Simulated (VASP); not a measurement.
Wanted: the native input for a VASP 6.6.1 run.

* Task: single point
* Functional: PBEsol
* Potentials or basis: VASP PAW PBE potentials, release 64 (H, C)
* Cutoff: 520 eV
* k mesh: 2 × 2 × 1
* Occupations: gaussian, width 0.02 eV
* Spin: collinear spin
* Dipole correction: no
* Further INCAR settings: LREAL = Auto; ALGO = Normal; EDIFF = 1e-06; NBANDS = 116

The structure of H17C36 lies in POSCAR:

```
H17C36
1.0
    7.5731140000      0.0000000000      0.0000000000
    3.7865570000      6.5585090000      0.0000000000
    0.0000000000      0.0000000000     17.7764260000
H C
17 36
Direct
    0.1111111721      0.1111110772      0.0562542774
    0.4444444614      0.1111110772      0.0562542774
    0.7777777507      0.1111110772      0.0562542774
    0.1111110586      0.4444444614      0.0562542774
    0.4444443479      0.4444444614      0.0562542774
    0.7777777693      0.4444444614      0.0562542774
    0.1111110772      0.7777778455      0.0562542774
    0.4444443665      0.7777778455      0.0562542774
    0.7777777879      0.7777778455      0.0562542774
    0.6617590998      0.0040949856      0.3249447330
    0.0157214408      0.0987157294      0.3202987485
    0.3330808420      0.3344834931      0.3243866906
    0.6712370195      0.3312393106      0.3233389546
   -0.0003982722      0.6473044407      0.3261660696
    0.3332296251      0.6670360596      0.3243910784
    0.6631452453      0.6687567250      0.3241755120
    1.0123269919      0.4753717651      0.3524086338
    0.1111111721      0.1111110772      0.1181339826
    0.4444444614      0.1111110772      0.1181339826
    0.7777777507      0.1111110772      0.1181339826
    0.1111110586      0.4444444614      0.1181339826
    0.4444443479      0.4444444614      0.1181339826
    0.7777777693      0.4444444614      0.1181339826
    0.1111110772      0.7777778455      0.1181339826
    0.4444443665      0.7777778455      0.1181339826
    0.7777777879      0.7777778455      0.1181339826
   -0.1111110772      0.2222221545      0.1471209680
    0.2222222121      0.2222221545      0.1471209680
    0.5555556335      0.2222221545      0.1471209680
   -0.1111110586      0.5555555386      0.1471209680
    0.2222222307      0.5555555386      0.1471209680
    0.5555556521      0.5555555386      0.1471209680
   -0.1111111721      0.8888889228      0.1471209680
    0.2222222493      0.8888889228      0.1471209680
    0.5555555386      0.8888889228      0.1471209680
   -0.1120499054      0.2301451443      0.2328599686
    0.2220160770      0.2246409969      0.2365235284
    0.5558308270      0.2235555368      0.2340651040
   -0.1110571868      0.5592013368      0.2349709104
    0.2215263046      0.5575944167      0.2345028185
    0.5547617546      0.5574385886      0.2341643365
   -0.1097281483      0.8947132649      0.2381654220
    0.2228882634      0.8931057349      0.2351016453
    0.5562420021      0.8905453968      0.2347545564
    0.0033082445      0.0158205165      0.2645040122
    0.3353447813      0.0012255834      0.2555103596
    0.6665909296      0.0027230274      0.2625652086
   -0.0006258340      0.3425717644      0.2596796454
    0.3344566810      0.3349223124      0.2618584298
    0.6666783964      0.3354024520      0.2609181396
   -0.0011283571      0.6704819647      0.2610351485
    0.3324967741      0.6691648971      0.2619634565
    0.6659586064      0.6683104346      0.2618610738
```

These files were run (other wordings do the same):

INCAR

```
  PREC = Accurate
  ENCUT = 520
  EDIFF = 1E-6
  ISMEAR = 0
  SIGMA = 0.02
  LREAL = Auto
  LASPH = T
  NELM = 150
  ALGO = Normal
  ISIF = 2
  LWAVE = F
  LCHARG = T
  ISPIN = 2
  MAGMOM = 0 0 0 0 0 0 0 0 0 0 0 0 0 0 0 0 0 0 0 0 0 0 0 0 0 0 0 0 0 0 0 0 0 0 0 0 0 0 0 0 0 0 0 0 0 0.3 0 0 0 0 0 0 0
  LORBIT = 11
  GGA = PS
  LELF = T
  LVHAR = T
  NBANDS = 116
  LUSENCCL = F
```

KPOINTS

```
Automatic mesh
0
Gamma
  2 2 1
```

Potentials or basis: VASP PAW PBE potentials, release 64 (H, C).

Launch:

```console
$ cat potpaw_PBE.64/H/POTCAR potpaw_PBE.64/C/POTCAR > POTCAR
$ mpirun -np 1 vasp_std > vasp.out
```

Results of the run:

The largest force is 3.126 eV/Å and the band gap on the k mesh is 1.30 eV (least direct gap 1.48 eV). The net moment is 1.00 μB per cell. The site moments are H +0.00, -0.00 (each value once); C -0.00, +0.00, +0.01, +0.03, -0.01, +0.40 (each value once) μB and the valence electrons inside the program's atomic spheres are H 0.69, 0.68, 0.58, 0.67, 0.63, 0.41 (each value once); C 2.58, 2.56, 2.53, 2.55, 2.54, 2.52, 2.57, 2.59, 2.50, 2.47 (each value once).

Caveat: the k points lie up to 0.48 Å⁻¹ apart; there is no dipole correction, which matters where the two faces differ; the PAW data sets were made with another functional, which shifts forces and pressure a little.

Run time: 7 min on 1 × NVIDIA H100 80GB with 1 thread of AMD EPYC 7R13 Processor (Zen 3), with other jobs on the host, peak memory 2.1 GiB.
